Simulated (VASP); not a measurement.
The system is Cs.

```
Cs
1.0
    -2.75008    2.75008    4.09724
     2.75008   -2.75008    4.09724
     2.75008    2.75008   -4.09724
Cs
1
Direct
  0.00000 0.00000 0.00000
```

| Quantity | Value |
| --- | --- |
| Program | VASP 6.6.1 |
| Task | relaxation of volume and atoms at fixed shape |
| Functional | PBEsol |
| Potentials or basis | VASP PAW PBE potentials, release 64 (Cs_sv) |
| Cutoff | 500 eV |
| k mesh | 5 × 5 × 5 |
| Occupations | fermi-dirac, width 0.1 eV |
| Spin | no spin polarisation |

At the start: pressure -0.2 GPa; volume 123.95 Å³/atom.

Q: How do energy, volume and symmetry change on relaxing?

A: Over 4 steps the energy falls by 13.1 meV/atom and the volume is 107.29 Å³/atom (-13.4 %); space group I4/mmm (No. 139, to 0.1 Å) before and after.

Step by step:
| step | energy change (eV) | largest force (eV/Å) | pressure (GPa) | volume (Å³) |
| --- | --- | --- | --- | --- |
| 1 | 0.0000 | 0.0000 | -0.23 | 123.95 |
| 2 | -0.0043 | 0.0000 | -0.20 | 120.74 |
| 3 | -0.0123 | 0.0000 | -0.07 | 111.44 |
| 4 | -0.0131 | 0.0000 | 0.01 | 107.29 |

Final structure:
```
Cs
1.0
    -2.62091    2.62091    3.90480
     2.62091   -2.62091    3.90480
     2.62091    2.62091   -3.90480
Cs
1
Direct
  0.00000 0.00000 0.00000
```

Caveat: the PAW data sets were made with another functional, which shifts forces and pressure a little.

Time and hardware: the PBEsol cell relaxation behind this took 86 s of wall time on one MPI rank of Intel Xeon 8481C. Command: `mpirun -np 1 vasp_std > vasp.out`. The host was shared with other jobs, which can slow a run.
